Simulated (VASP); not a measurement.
ZrO2: single point with PBE

The system is ZrO2.

```xyz
6
Lattice="3.5142 -0.0108 -0.0205 -0.0108 3.4848 -0.0331 -0.0295 -0.0477 4.9771" Properties=species:S:1:pos:R:3 pbc="T T T"
Zr    0.0132   -0.0445   -0.0156
Zr    1.7581    1.7757    2.4268
O    -0.0012    1.6910    0.9705
O    -0.0326    1.7218    3.5368
O     1.7533    0.0086    1.4760
O     1.6904   -0.0608    3.9679
```

This cell differs from its parent crystal: atoms moved at random and the cell strained at random.

```yaml
Program: VASP 6.6.1
Task: single point
Functional: PBE
Potentials_or_basis: VASP PAW PBE potentials, release 64 (Zr_sv, O)
Cutoff: 600 eV
k_mesh: 6 × 6 × 6
Occupations: gaussian, width 0.05 eV
Spin: no spin polarisation
```

* Pressure: 35.2 GPa
* Largest force: 1.821 eV/Å
* Band gap on the k mesh: 4.14 eV (least direct gap 4.22 eV)

Forces in eV/Å, atoms in the order of the input:
```
Zr  -0.589 -0.051 -0.146
Zr  -0.420 -0.350  1.256
O   -0.157  0.992  1.519
O    0.083 -0.443 -1.106
O    0.060 -0.438 -0.786
O    1.023  0.291 -0.737
```

Stress tensor (GPa, compression positive):
```
29.11  1.34  0.31
 1.34 39.50  2.28
 0.31  2.28 36.95
```

Levels at points of the mesh, in eV from the valence-band top:
| k point | band 22 | band 23 | band 24 | band 25 | band 26 | band 27 |
| --- | --- | --- | --- | --- | --- | --- |
| (0.00, 0.00, 0.00) | -0.49 | -0.23 | -0.09 | 4.14 | 4.77 | 5.47 |
| (0.50, 0.00, 0.00) | -1.50 | -0.20 | -0.09 | 4.64 | 4.71 | 5.53 |
| (0.00, 0.50, 0.00) | -1.56 | -0.15 | -0.11 | 4.52 | 4.64 | 5.70 |
| (0.50, 0.50, 0.00) | -0.93 | -0.43 | -0.26 | 5.29 | 5.41 | 5.74 |
| (0.00, 0.00, 0.50) | -0.44 | -0.35 | -0.11 | 4.78 | 4.89 | 5.46 |
| (0.50, 0.00, 0.50) | -1.28 | -1.12 | -0.97 | 4.80 | 4.89 | 4.92 |
| (0.00, 0.50, 0.50) | -1.32 | -1.19 | -1.01 | 4.63 | 4.85 | 5.14 |
| (0.50, 0.50, 0.50) | -1.60 | -0.25 | -0.10 | 5.42 | 5.50 | 5.85 |

Run time: 5.8 min on 1 thread of Oxide Virtual Turin-like Processor (shared host), peak memory 0.29 GiB.

Caveat: the cell differs from its parent crystal (atoms moved at random and the cell strained at random); the stress differs along the axes, from 29 to 40 GPa; forces of over 1 eV/Å act on the atoms, so gaps and moduli don't describe the material at rest. A k mesh can miss the band edges.
